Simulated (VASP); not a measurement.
# Be2NbP3: single point with PBE

Be2NbP3:

```
CELL_PARAMETERS angstrom
4.29856 0.00000 0.00000
-2.14928 3.72267 0.00000
0.00000 0.00000 9.06683
ATOMIC_POSITIONS crystal
Be 0.00000 0.00000 0.22591
Be 0.00000 0.00000 0.77409
Nb 0.00000 0.00000 0.50000
P 0.33333 0.66667 0.00000
P 0.66667 0.33333 0.00000
P 0.00000 0.00000 0.00000
```

The cell was generated, and may not be a known phase.

```json
{"Program": "VASP 6.6.1", "Task": "single point", "Functional": "PBE", "Potentials or basis": "VASP PAW PBE potentials, release 64 (Be, Nb_sv, P)", "Cutoff": "600 eV", "k mesh": "12 × 12 × 4", "Occupations": "gaussian, width 0.1 eV", "Spin": "collinear spin", "Starting moments": "[0.0, 0.0, 2.04, 0.0, 0.0, 0.0] μB", "Dipole correction": "no", "Further INCAR settings": "ALGO = Normal; EDIFF = 1e-06; NBANDS = 29"}
```

- Pressure: 0.0 GPa
- Largest force: 0.012 eV/Å
- Net moment: 4.37 μB per cell
- Site moments: Be +0.11; Nb +2.31; P +0.01 μB
- Valence electrons inside the program's atomic spheres: Be 0.87; Nb 10.59; P 2.38, 2.48 (each value once)

Forces in eV/Å, atoms in the order of the input:
```
Be   0.000  0.000  0.012
Be   0.000  0.000 -0.012
Nb   0.000  0.000  0.000
P    0.000  0.000  0.000
P    0.000  0.000  0.000
P    0.000  0.000  0.000
```

Stress tensor (GPa, compression positive):
```
-0.08  0.00  0.00
 0.00 -0.08  0.00
 0.00  0.00  0.03
```

Levels at points of the mesh, in eV from the Fermi level:
Spin up:
| k point | band 14 | band 15 | band 16 | band 17 | band 18 | band 19 | band 20 | band 21 | band 22 | band 23 |
| --- | --- | --- | --- | --- | --- | --- | --- | --- | --- | --- |
| (0.00, 0.00, 0.00) | -1.56 | -1.02 | -0.33 | -0.33 | -0.16 | -0.16 | 0.02 | 1.66 | 1.88 | 3.41 |
| (0.50, 0.00, 0.00) | -0.40 | -0.19 | -0.14 | 0.33 | 0.50 | 0.55 | 1.14 | 1.29 | 1.97 | 2.28 |
| (0.00, 0.00, 0.50) | -2.03 | -1.50 | -0.33 | -0.33 | -0.10 | -0.10 | -0.06 | 1.87 | 2.76 | 2.76 |
| (0.50, 0.00, 0.50) | -0.64 | -0.30 | -0.04 | 0.50 | 0.51 | 0.79 | 1.14 | 1.32 | 1.64 | 2.06 |
Spin down:
```csv
k point,band 11,band 12,band 13,band 14,band 15,band 16,band 17,band 18
"(0.00, 0.00, 0.00)",-4.72,-4.72,-2.79,-0.43,0.22,0.26,1.71,1.71
"(0.50, 0.00, 0.00)",-1.63,-0.10,0.63,0.82,0.96,0.99,1.06,1.19
"(0.00, 0.00, 0.50)",-4.72,-4.72,-2.21,-1.46,-0.03,0.29,1.82,1.82
"(0.50, 0.00, 0.50)",-1.29,-0.08,-0.04,0.29,0.96,0.99,1.18,1.56
```

Run time: 5.9 min on 1 thread of Intel(R) Xeon(R) 6975P-C (Granite Rapids), with other jobs on the host, peak memory 0.67 GiB.
